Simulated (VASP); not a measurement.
## SrTaO2: single point with PBE

SrTaO2:

```
Sr Ta O
1.0
     1.68769    0.97439    5.50143
    -1.68769    0.97439    5.50143
     0.00000   -1.94878    5.50143
Sr Ta O
1 1 2
Direct
  0.50000 0.50000 0.50000
  0.00000 0.00000 0.00000
  0.26748 0.26748 0.26748
  0.73252 0.73252 0.73252
```

The cell was generated, and may not be a known phase.

- Program: VASP 6.6.1
- Task: single point
- Functional: PBE
- Potentials or basis: VASP PAW PBE potentials, release 64 (Sr_sv, Ta_pv, O)
- Cutoff: 600 eV
- k mesh: 7 × 7 × 7
- Occupations: gaussian, width 0.2 eV
- Spin: no spin polarisation
- Dipole correction: no
- Further INCAR settings: ALGO = Normal; EDIFF = 1e-06; NBANDS = 24

The pressure is 0.3 GPa. The largest force is 0.014 eV/Å and the band gap on the k mesh is zero (an odd number of electrons rules out a gap without spin polarisation).

Forces in eV/Å, atoms in the order of the input:
```
Sr   0.000  0.000  0.000
Ta   0.000  0.000  0.000
O    0.000  0.000  0.014
O    0.000  0.000 -0.014
```

Stress tensor (GPa, compression positive):
```
0.34 0.00 0.00
0.00 0.34 0.00
0.00 0.00 0.25
```

Levels at points of the mesh, in eV from the Fermi level:
| k point | band 14 | band 15 | band 16 | band 17 | band 18 | band 19 |
| --- | --- | --- | --- | --- | --- | --- |
| (0.00, 0.00, 0.00) | -5.29 | -5.11 | -1.15 | -0.58 | -0.58 | 0.60 |

It took 2.8 min on 1 thread of Intel Xeon 8481C (shared host), peak memory 0.37 GiB.

Caveat: spin-orbit coupling is left out, which moves the levels of the heavy elements; an odd number of electrons without spin polarisation forces a metal; a magnetic or distorted state may lie lower.
